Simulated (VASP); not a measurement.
Wanted: the native input for a VASP 6.6.1 run.

```yaml
Task: single point
Functional: r2SCAN
Potentials_or_basis: VASP PAW PBE potentials, release 64 (C, Zn)
Cutoff: 660 eV
k_mesh: 8 × 8 × 8
Occupations: fermi-dirac, width 0.02 eV
Spin: no spin polarisation
Dipole_correction: no
Further_INCAR_settings: ALGO = Normal; EDIFF = 1e-06; NBANDS = 21
```

Zn2C:

```
C Zn
1.0
     0.00000    2.60373    2.56742
     2.60373    0.00000    2.56742
     2.60373    2.60373    0.00000
C Zn
1 2
Direct
  0.00000 0.00000 0.00000
  0.25000 0.25000 0.25000
  0.75000 0.75000 0.75000
```

This cell differs from its parent crystal: epitaxial xy strain +1.0%.

These files were run (other wordings do the same):

POSCAR

```
Zn2C
1.0
    0.0000000000      2.6037285238      2.5674227806
    2.6037285238      0.0000000000      2.5674227806
    2.6037285238      2.6037285238      0.0000000000
C Zn
1 2
Direct
    0.0000000000      0.0000000000      0.0000000000
    0.2500000000      0.2500000000      0.2500000000
    0.7500000000      0.7500000000      0.7500000000
```

INCAR.step1

```
SYSTEM = Zn2C
PREC     = Accurate       ! precision mode
ENCUT    = 660            ! plane-wave cutoff, eV
ISMEAR   = -1             ! smearing method
SIGMA    = 0.02           ! smearing width, eV
LREAL    = .False.        ! projectors in reciprocal space
LASPH    = .True.         ! aspherical terms in the spheres
NELM     = 120            ! most SCF steps
NBANDS   = 21             ! bands
GGA      = PE             ! functional
ALGO     = Normal         ! electronic algorithm
EDIFF    = 1E-5           ! SCF threshold, eV
LWAVE    = .True.         ! write WAVECAR
LCHARG   = .False.        ! write CHGCAR
GGA_COMPAT= .False.
```

INCAR.step2

```
SYSTEM = Zn2C
PREC     = Accurate       ! precision mode
ENCUT    = 660            ! plane-wave cutoff, eV
EDIFF    = 1E-6           ! SCF threshold, eV
ISMEAR   = -1             ! smearing method
SIGMA    = 0.02           ! smearing width, eV
LREAL    = .False.        ! projectors in reciprocal space
LASPH    = .True.         ! aspherical terms in the spheres
NELM     = 120            ! most SCF steps
ALGO     = Normal         ! electronic algorithm
ISIF     = 2              ! what is computed and relaxed
LWAVE    = .False.        ! write WAVECAR
LCHARG   = .False.        ! write CHGCAR
METAGGA  = R2SCAN         ! meta-GGA
LMIXTAU  = .True.       
NBANDS   = 21             ! bands
ISTART   = 1            
GGA_COMPAT= .False.
```

KPOINTS

```
Automatic mesh
0
Gamma
  8 8 8
  0 0 0
```

Potentials or basis: VASP PAW PBE potentials, release 64 (C, Zn).

Run with:

```sh
$ cat potpaw_PBE.64/C/POTCAR potpaw_PBE.64/Zn/POTCAR > POTCAR
$ cp INCAR.step1 INCAR
$ mpirun -np 1 vasp_std > vasp.out
$ cp INCAR.step2 INCAR
$ mpirun -np 1 vasp_std > vasp.out
```

Results of the run:

* Pressure: -1.8 GPa
* Band gap on the k mesh: 0.01 eV

Caveat: the cell differs from its parent crystal (epitaxial xy strain +1.0%); the structure was generated, so it needn't be the stable form of Zn2C; the PAW data sets were made with another functional, which shifts forces and pressure a little.

Wall time 2.6 min on 1 thread of Intel Xeon 8481C (shared host), peak memory 0.22 GiB.
